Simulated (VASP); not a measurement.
# Al2C (Fm-3m) in VASP: further runs

The runs below take Al2C through single point, with PBE.

Everything below comes from runs of VASP 6.6.1. Logs are shortened: lines on timing, memory, paths and dates and some standing lists are left out, and cuts for length are marked.

### Step 1. The cell of the first run

It takes space group Fm-3m (No. 225, cubic). The conventional cell has a = 5.403 Å, b = 5.403 Å, c = 5.403 Å, α = 90.00°, β = 90.00°, γ = 90.00°. Al (site symmetry -43m) has 4 C at 2.34 Å and 6 Al at 2.70 Å within 3.1 Å. C (site symmetry m-3m) has 8 Al at 2.34 Å within 3.1 Å.

The cell was generated, and may not be a known phase.

### Step 2. Single point, PBE

File INCAR:

```
PREC     = Accurate       # precision mode
ENCUT    = 600            # plane-wave cutoff, eV
EDIFF    = 1E-6           # SCF threshold, eV
ISMEAR   = 0              # smearing method
SIGMA    = 0.1            # smearing width, eV
LREAL    = False          # projectors in reciprocal space
LASPH    = True           # aspherical terms in the spheres
NELM     = 120            # most SCF steps
ALGO     = Normal         # electronic algorithm
ISIF     = 2              # what is computed and relaxed
LWAVE    = False          # write WAVECAR
LCHARG   = False          # write CHGCAR
GGA      = PE             # functional
NBANDS   = 12             # bands
GGA_COMPAT= False
```

File KPOINTS:

```
regular mesh
0
Gamma
  14 14 14
```

File POSCAR:

```
Al2C
1.0
    0.0000000000      2.7017282655      2.7017282655
    2.7017282655      0.0000000000      2.7017282655
    2.7017282655      2.7017282655      0.0000000000
Al C
2 1
Direct
    0.2500000000      0.2500000000      0.2500000000
    0.7500000000      0.7500000000      0.7500000000
    0.0000000000      0.0000000000      0.0000000000
```

Potentials or basis: VASP PAW PBE potentials, release 64 (Al, C).

Run with:

```sh
cat potpaw_PBE.64/Al/POTCAR potpaw_PBE.64/C/POTCAR > POTCAR
mpirun -np 1 vasp_std > vasp.out
```

OUTCAR:

```text
PREC = Accurate
   ENCUT = 600
   EDIFF = 1E-6
   ISMEAR = 0
   LREAL = False
   LASPH = True
   NELM = 120
   ISIF = 2
   GGA = PE

 ion  position               nearest neighbor table
   1  0.250  0.250  0.250-   3 2.34   3 2.34   3 2.34   3 2.34   2 2.70   2 2.70   2 2.70   2 2.70
                             2 2.70   2 2.70
   2  0.750  0.750  0.750-   3 2.34   3 2.34   3 2.34   3 2.34   1 2.70   1 2.70   1 2.70   1 2.70
                             1 2.70   1 2.70
   3  0.000  0.000  0.000-   2 2.34   2 2.34   2 2.34   1 2.34   2 2.34   1 2.34   1 2.34   1 2.34

  LATTYP: Found a face centered cubic cell.
 ALAT       =     5.4034565310

  Lattice vectors:

 A1 = (   0.0000000000,   2.7017282655,   2.7017282655)
 A2 = (   2.7017282655,   0.0000000000,   2.7017282655)
 A3 = (   2.7017282655,   2.7017282655,   0.0000000000)

Analysis of symmetry for initial positions (statically):
=====================================================================
 Subroutine PRICEL returns:
 Original cell was already a primitive cell.

 Routine SETGRP: Setting up the symmetry group for a
 face centered cubic supercell.

 Subroutine GETGRP returns: Found 48 space group operations
 (whereof 48 operations were pure point group operations)
 out of a pool of 48 trial point group operations.

The static configuration has the point symmetry O_h .

Analysis of symmetry for dynamics (positions and initial velocities):
=====================================================================
 Subroutine PRICEL returns:
 Original cell was already a primitive cell.

 Routine SETGRP: Setting up the symmetry group for a
 face centered cubic supercell.

 Subroutine GETGRP returns: Found 48 space group operations
 (whereof 48 operations were pure point group operations)
 out of a pool of 48 trial point group operations.

The dynamic configuration has the point symmetry O_h .

 Subroutine INISYM returns: Found 48 space group operations
 (whereof 48 operations are pure point group operations),
 and found     1 'primitive' translations

----------------------------------------------------------------------------------------

                                     Primitive cell

  volume of cell :      39.4416

  direct lattice vectors                    reciprocal lattice vectors
     0.000000000  2.701728265  2.701728265    -0.185066724  0.185066724  0.185066724
     2.701728265  0.000000000  2.701728265     0.185066724 -0.185066724  0.185066724
     2.701728265  2.701728265  0.000000000     0.185066724  0.185066724 -0.185066724

  length of vectors
     3.820820755  3.820820755  3.820820755     0.320544969  0.320544969  0.320544969

  position of ions in fractional coordinates (direct lattice)
     0.250000000  0.250000000  0.250000000
     0.750000000  0.750000000  0.750000000
     0.000000000  0.000000000  0.000000000

  ion indices of the primitive-cell ions
   primitive index   ion index
                 1           1
                 2           2
                 3           3

----------------------------------------------------------------------------------------

 KPOINTS: regular mesh

Automatic generation of k-mesh.
 Grid dimensions read from file:
 generate k-points for:   14   14   14

 Generating k-lattice:

  Cartesian coordinates                     Fractional coordinates (reciprocal lattice)
    -0.013219052  0.013219052  0.013219052     0.071428571  0.000000000  0.000000000
     0.013219052 -0.013219052  0.013219052     0.000000000  0.071428571  0.000000000
     0.013219052  0.013219052 -0.013219052     0.000000000  0.000000000  0.071428571

  Length of vectors
     0.022896069  0.022896069  0.022896069

  Shift w.r.t. Gamma in fractional coordinates (k-lattice)
     0.000000000  0.000000000  0.000000000

 Subroutine IBZKPT returns following result:
 ===========================================

 Found    104 irreducible k-points:

 Following reciprocal coordinates:
            Coordinates               Weight
  0.000000  0.000000  0.000000      1.000000
  0.071429  0.000000  0.000000      8.000000
  0.142857  0.000000  0.000000      8.000000
  0.214286  0.000000  0.000000      8.000000
  0.285714  0.000000  0.000000      8.000000
  0.357143  0.000000  0.000000      8.000000
[... 16 lines left out ...]
  0.214286  0.142857  0.000000     24.000000
  0.285714  0.142857  0.000000     24.000000
 [... further k-points ...]
   k-points           NKPTS =    104   k-points in BZ     NKDIM =    104   number of bands    NBANDS=     12
   number of dos      NEDOS =    301   number of ions     NIONS =      3
   total plane-waves  NPLWV =  32768
   dimension x,y,z NGX =    32 NGY =   32 NGZ =   32
   dimension x,y,z NGXF=    64 NGYF=   64 NGZF=   64
   ions per type =               2   1
   NGX,Y,Z   is equivalent  to a cutoff of  13.92, 13.92, 13.92 a.u.
   NGXF,Y,Z  is equivalent  to a cutoff of  27.85, 27.85, 27.85 a.u.
 SYSTEM =  unknown system
   PREC   = accura    normal or accurate (medium, high low for compatibility)
   ISTART =      0    job   : 0-new  1-cont  2-samecut
   ICHARG =      2    charge: 1-file 2-atom 10-const
   ISPIN  =      1    spin polarized calculation?
   LNONCOLLINEAR =      F non collinear calculations
   LSORBIT =      F    spin-orbit coupling
   LASPH  =      T    aspherical Exc in radial PAW
   ENCUT  =  600.0 eV  44.10 Ry    6.64 a.u.   7.63  7.63  7.63*2*pi/ulx,y,z
   NELM   =    120;   NELMIN=  2; NELMDL= -5     # of ELM steps
   EDIFF  = 0.1E-05   stopping-criterion for ELM
   LREAL  =      F    real-space projection
   EDIFFG = 0.1E-04   stopping-criterion for IOM
   NSW    =      0    number of steps for IOM
   IBRION =     -1    ionic relax: 0-MD 1-quasi-New 2-CG
   NFREE  =      0    steps in history (QN), initial steepest desc. (CG)
   ISIF   =      2    stress and relaxation
   ISYM   =      2    0-nonsym 1-usesym 2-fastsym
   POTIM  = 0.5000    time-step for ionic-motion
   TEBEG  =    0.0;   TEEND  =   0.0 temperature during run
   PSTRESS=    0.0 pullay stress
   NELECT =      10.0000    total number of electrons
   NUPDOWN=      -1.0000    fix difference up-down
   EMIN   =  10.00;   EMAX   =-10.00  energy-range for DOS
   EFERMI =   0.00;   METHOD = LEGACY
   ISMEAR =     0;   SIGMA  =   0.10  broadening in eV -4-tet -1-fermi 0-gaus
   EFERMI_NEDOS =   21; number of points for ismear=-14 and -15
   IALGO  =     38    algorithm
   IMIX   =      4    mixing-type and parameters
     AMIX     =   0.40;   BMIX     =  1.00
     AMIX_MAG =   1.60;   BMIX_MAG =  1.00
  volume/ion in A,a.u.               =      13.15        88.72
  Fermi-wavevector in a.u.,A,eV,Ry     =   1.036151  1.958042 14.607344  1.073609
  Thomas-Fermi vector in A             =   2.170528
   LORBIT       =      0    0 simple, 1 ext, 2 COOP (PROOUT), +10 PAW based schemes
   GGA     = PE    functional components
   LHFCALC =     F    Hartree Fock is set to
   AEXX    =    0.0000 exact exchange contribution
   IVDW    =     0    specifies the selected vdW correction
   LEPSILON=     F    determine dielectric tensor
   LRPA    =     F    only Hartree local field effects (RPA)
 non-spin polarized calculation
 Gauss-broadening in eV      SIGMA  =   0.10
  energy-cutoff  :      600.00
  volume of cell :       39.44
 maximum number of plane-waves:      1363
   NGX = 15   NGY = 15   NGZ = 15

 number of electron      10.0000000 magnetization

 Free energy of the ion-electron system (eV)
  ---------------------------------------------------
  ext. energy  EPLUGINS =         0.00000000
  ---------------------------------------------------
  free energy    TOTEN  =       -14.06258994 eV

  energy without entropy =      -14.05876664  energy(sigma->0) =      -14.06067829

 E-fermi :   8.4995     XC(G=0): -10.6013

 val. band max:        8.4704509842   @ k =  -0.2143   0.2143   0.0000
 cond. band min:       8.5143853472   @ k =  -0.4286   0.4286   0.1429
 fundamental gap:      0.0439343630
 Fermi energy:         8.4994820050

 k-point     1 :       0.0000    0.0000    0.0000
  band No.  band energies     occupation
      1      -5.8633      2.00000
      2       5.5710      2.00000
      3       5.5710      2.00000
      4       5.5710      2.00000
      5       6.3779      2.00000
      6       9.7995      0.00000
      7       9.7995      0.00000
      8       9.7995      0.00000
      9      14.4586      0.00000
     10      14.7401      0.00000
     11      14.7401      0.00000
     12      15.3282      0.00000

 k-point     2 :       0.0714    0.0000    0.0000
  band No.  band energies     occupation
      1      -5.8026      2.00000
      2       4.8464      2.00000
      3       5.5146      2.00000
      4       5.5146      2.00000
      5       6.9080      2.00000
      6       9.7829      0.00000
      7       9.9085      0.00000
      8       9.9085      0.00000
      9      13.9938      0.00000
     10      13.9938      0.00000
     11      14.7421      0.00000
     12      15.2409      0.00000

 k-point     3 :       0.1429    0.0000    0.0000
  band No.  band energies     occupation
      1      -5.6231      2.00000
      2       3.7545      2.00000
      3       5.3709      2.00000
      4       5.3709      2.00000
      5       7.3429      2.00000
      6       9.9411      0.00000
      7      10.1598      0.00000
      8      10.1598      0.00000
      9      13.2993      0.00000
     10      13.2993      0.00000
     11      14.5826      0.00000
     12      15.9664      0.00000

 k-point     4 :       0.2143    0.0000    0.0000
  band No.  band energies     occupation
      1      -5.3335      2.00000
      2       2.6286      2.00000
      3       5.1923      2.00000
      4       5.1923      2.00000
      5       7.3719      2.00000
      6      10.3350      0.00000
      7      10.3350      0.00000
      8      10.4531      0.00000
      9      13.0590      0.00000
     10      13.0590      0.00000
     11      14.1366      0.00000
     12      17.3032      0.00000

 k-point     5 :       0.2857    0.0000    0.0000
  band No.  band energies     occupation
      1      -4.9533      2.00000
      2       1.5525      2.00000
      3       5.0232      2.00000
      4       5.0232      2.00000
      5       7.2097      2.00000
      6      10.2553      0.00000
      7      10.2553      0.00000
      8      11.0967      0.00000
      9      13.4072      0.00000
     10      13.4072      0.00000
     11      13.8306      0.00000
     12      18.7282      0.00000
[... 228 lines left out ...]
      1      -5.7023      2.00000
      2       4.2582      2.00000
      3       5.1601      2.00000
      4       5.5391      2.00000
      5       7.3452      2.00000
      6       9.6629      0.00000
      7       9.9767      0.00000
      8      10.2814      0.00000
      9      13.0846      0.00000
     10      13.8296      0.00000
     11      15.1077      0.00000
     12      15.8741      0.00000

 k-point    22 :       0.1429    0.1429    0.0000
  band No.  band energies     occupation
      1      -5.5429      2.00000
      2       3.8574      2.00000
      3       4.9211      2.00000
      4       4.9211      2.00000
      5       8.0326      2.00000
      6       8.8830      0.00000
      7      10.7233      0.00000
      8      10.7233      0.00000
      9      11.6655      0.00000
     10      15.1126      0.00000
     11      16.0032      0.00000
     12      16.0718      0.00000

 k-point    23 :       0.2143    0.1429    0.0000
  band No.  band energies     occupation
      1      -5.3291      2.00000
      2       3.1480      2.00000
      3       4.6794      2.00000
      4       4.6917      2.00000
      5       8.2681      1.99893
      6       8.7737      0.00011
      7      10.6749      0.00000
      8      11.0699      0.00000
      9      11.6543      0.00000
     10      14.8822      0.00000
     11      15.8906      0.00000
     12      17.0989      0.00000

 k-point    24 :       0.2857    0.1429    0.0000
  band No.  band energies     occupation
      1      -5.0132      2.00000
      2       2.2344      2.00000
      3       4.3981      2.00000
      4       4.4895      2.00000
      5       8.1488      2.00000
      6       9.2586      0.00000
      7      10.1737      0.00000
      8      11.2118      0.00000
      9      12.4049      0.00000
     10      14.8362      0.00000
     11      15.5342      0.00000
     12      18.3432      0.00000

 [... further k-points ...]
[... 5 lines left out ...]
  --------------------------------------------------------------------------------------
  -------------------------------------------------------------------------------------
  Total       -0.0113533     -0.0113533     -0.0113533      0.0000000      0.0000000     -0.0000000
  in kB       -0.4611860     -0.4611860     -0.4611860      0.0000000      0.0000000     -0.0000000
  external PRESSURE =      -0.4611860 kB  Pullay stress =       0.0000000 kB

 VOLUME and BASIS-vectors are now :
 -----------------------------------------------------------------------------
  energy-cutoff  :      600.00
  volume of cell :       39.44
      direct lattice vectors                 reciprocal lattice vectors
     0.000000000  2.701728265  2.701728265    -0.185066724  0.185066724  0.185066724
     2.701728265  0.000000000  2.701728265     0.185066724 -0.185066724  0.185066724
     2.701728265  2.701728265  0.000000000     0.185066724  0.185066724 -0.185066724

 POSITION                                       TOTAL-FORCE (eV/Angst)
 -----------------------------------------------------------------------------------
      1.35086      1.35086      1.35086         0.000000     -0.000000      0.000000
      4.05259      4.05259      4.05259         0.000000      0.000000     -0.000000
      0.00000      0.00000      0.00000        -0.000000     -0.000000     -0.000000
 -----------------------------------------------------------------------------------
    total drift:                                0.000000     -0.000000      0.000000

  FREE ENERGIE OF THE ION-ELECTRON SYSTEM (eV)
  ---------------------------------------------------
  free  energy   TOTEN  =       -14.0625899403 eV

  energy  without entropy=      -14.0587666448  energy(sigma->0) =      -14.06067829
```

Wall time 31 s (1 thread of Intel Xeon (Emerald Rapids), shared host); peak memory 0.2 GiB.

Results:

```
Free energy            : -14.0626 eV
Pressure               : 0.0 GPa
Band gap on the k mesh : zero (bands 5 and 6 overlap by 2.20 eV)
```

Levels at points of the mesh, in eV from the Fermi level:
```tsv
k point	band 2	band 3	band 4	band 5	band 6	band 7	band 8	band 9
(0.00, 0.00, 0.00)	-2.93	-2.93	-2.93	-2.12	1.30	1.30	1.30	5.96
(0.50, 0.00, 0.00)	-8.87	-3.72	-3.72	-1.62	1.30	1.30	3.27	5.84
(0.50, 0.50, 0.00)	-8.42	-5.20	-5.20	-2.43	-1.73	5.10	5.53	5.53
```

### Step 3. Single point, PBE

This run uses another cell than the first one, of 11.89 Å³/atom.

File INCAR:

```
SYSTEM = Al2C
PREC = Accurate
ENCUT = 600
EDIFF = 1E-6
ISMEAR = 0
SIGMA = 0.1
LREAL = .False.
LASPH = .True.
NELM = 120
ALGO = Normal
ISIF = 2
LWAVE = .False.
LCHARG = .True.
GGA = PE
LELF = .True.
LVHAR = .True.
NBANDS = 12
GGA_COMPAT = .False.
```

File KPOINTS:

```
Automatic mesh
0
Gamma
  6 6 6
  0 0 0
```

File POSCAR:

```
Al2C
1.0
    0.0000000000      2.6125501400      2.6125501400
    2.6125501400      0.0000000000      2.6125501400
    2.6125501400      2.6125501400      0.0000000000
Al C
2 1
Direct
    0.2500000000      0.2500000000      0.2500000000
    0.7500000000      0.7500000000      0.7500000000
    0.0000000000      0.0000000000      0.0000000000
```

Potentials or basis: VASP PAW PBE potentials, release 64 (Al, C).

Run with:

```sh
cat potpaw_PBE.64/Al/POTCAR potpaw_PBE.64/C/POTCAR > POTCAR
mpirun -np 1 vasp_std > vasp.out
```

Run time: 8.1 s. Hardware: 1 thread of Intel Xeon (Emerald Rapids), shared host; peak memory 0.16 GiB.

The run converged. Its results:

```yaml
Free_energy: -13.8856 eV
Pressure: 8.8 GPa
Band_gap_on_the_k_mesh: zero (bands 5 and 6 overlap by 1.73 eV)
```

Levels at points of the mesh, in eV from the Fermi level:
| k point | band 3 | band 4 | band 5 | band 6 | band 7 | band 8 |
| --- | --- | --- | --- | --- | --- | --- |
| (0.00, 0.00, 0.00) | -3.45 | -3.45 | -1.82 | 1.30 | 1.30 | 1.30 |
| (0.50, 0.00, 0.00) | -4.26 | -4.26 | -1.37 | 1.16 | 1.16 | 3.24 |
| (0.50, 0.50, 0.00) | -5.82 | -5.82 | -2.84 | -1.68 | 5.62 | 5.84 |

Caveat: the cell stands under pressure.

### Step 4. Single point, PBE, collinear spin

This run uses another cell than the first one, of 11.89 Å³/atom.

File INCAR:

```
PREC = Accurate
ENCUT = 600
EDIFF = 1E-6
ISMEAR = 0
SIGMA = 0.1
LREAL = F
LASPH = T
NELM = 200
ALGO = Normal
ISIF = 2
LWAVE = F
LCHARG = F
ISPIN = 2
MAGMOM = 0 0 1
LORBIT = 11
GGA = PE
NBANDS = 16
GGA_COMPAT = F
```

File KPOINTS:

```
Automatic mesh
0
Gamma
  6 6 6
```

POSCAR is that of step 3.

Run with:

```sh
cat potpaw_PBE.64/Al/POTCAR potpaw_PBE.64/C/POTCAR > POTCAR
mpirun -np 1 vasp_std > vasp.out
```

Run time: 24 s. Hardware: 1 thread of Intel Xeon 8481C, shared host; peak memory 0.18 GiB.

The run converged. Its results:

```
Free energy                                           : -13.8856 eV
Pressure                                              : 8.9 GPa
Band gap on the k mesh                                : zero (filled and empty bands overlap)
Net moment                                            : 0.00 μB per cell
Valence electrons inside the program's atomic spheres : Al 0.79; C 2.29
```

Levels at points of the mesh, in eV from the Fermi level:
Spin up:
| k point | band 1 | band 2 | band 3 | band 4 | band 5 | band 6 | band 7 | band 8 | band 9 | band 10 |
| --- | --- | --- | --- | --- | --- | --- | --- | --- | --- | --- |
| (0.00, 0.00, 0.00) | -15.35 | -3.46 | -3.46 | -3.46 | -1.82 | 1.30 | 1.30 | 1.30 | 6.16 | 6.16 |
| (0.50, 0.00, 0.00) | -13.26 | -9.65 | -4.26 | -4.26 | -1.37 | 1.16 | 1.16 | 3.24 | 6.58 | 7.31 |
| (0.50, 0.50, 0.00) | -12.49 | -9.11 | -5.82 | -5.82 | -2.85 | -1.68 | 5.62 | 5.84 | 5.84 | 9.55 |
Spin down:
```csv
k point,band 3,band 4,band 5,band 6,band 7,band 8
"(0.00, 0.00, 0.00)",-3.45,-3.45,-1.81,1.30,1.30,1.30
"(0.50, 0.00, 0.00)",-4.26,-4.26,-1.37,1.16,1.16,3.24
"(0.50, 0.50, 0.00)",-5.82,-5.82,-2.84,-1.68,5.62,5.85
```

Caveat: the cell stands under pressure.

### Step 5. The runs side by side

```tsv
spin	cell	k mesh	gap on the mesh (eV)	pressure (GPa)
off	a = 3.821 Å, angles 60.0°, 3 atoms	14 × 14 × 14	none	0.0
off	a = 3.695 Å, angles 60.0°, 3 atoms	6 × 6 × 6	none	8.8
collinear	a = 3.695 Å, angles 60.0°, 3 atoms	6 × 6 × 6	none	8.9
```

Alike in all rows: task single point; level PBE; potentials or basis VASP PAW PBE potentials, release 64 (Al, C); cutoff (eV) 600; smearing gaussian 0.1 eV.

Caveats: the cell stands under pressure (at least some runs).

Absolute energies hang on the potentials; compare differences alone.

The gap in the log of VASP goes by the Fermi energy; the results here count the filled bands.